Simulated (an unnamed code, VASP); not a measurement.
## One calculation of P, two programs

```xyz
6
Lattice="4.8605 0.0000 0.0000 -0.3256 5.0098 0.0000 -2.3333 -1.9812 5.0390" Properties=species:S:1:pos:R:3 pbc="T T T"
P     3.1716   -0.4331    2.2011
P     1.5405    1.3203    4.1881
P     1.9912    4.0262    0.1885
P     1.0795   -0.2235    2.6625
P     0.4418    2.4406    0.5685
P    -0.4532    2.9459    2.7888
```

Change from the starting cell: the structure that the rattled cell fell into.

Alike in both runs: task relaxation of cell and atoms; functional PBE; k mesh 4 × 4 × 4; occupations gaussian, width 0.1 eV; no spin polarisation.

|  | VASP | unnamed code |
| --- | --- | --- |
| version | VASP 6.6.1 | unnamed code |
| potentials or method | VASP PAW PBE potentials, release 64 (P) | scalar-relativistic, plane waves, PAW |
| plane-wave cutoff (eV) | 600 | 420 |
| valence electrons in the cell | 30 | 30 |

```csv
,VASP,unnamed code,unnamed code less VASP
"gap on the k mesh at the Fermi level, each at its own relaxed structure (eV)",0.80,0.71,-0.085
relaxed volume (Å³/atom),24.75,24.25,-0.505
relaxed length of the cell vector where the two differ most in proportion (Å),5.402,5.304,-0.0975
```

Noted on VASP's run: the volume moved by over 15 %.

How long it took:

- unnamed code: 186 s of wall time on 1 thread of an Arm Neoverse V1, started by `dft run input.yaml --threads 1 --pin off --max-ram 2560MiB --backend cpu --events-out ev --progress --plain --runs-dir out`.

Each time is that of a single run on a shared host, so it is rough. The unnamed code's time covers its whole relaxation, of 16 steps. The unnamed code was a development build.
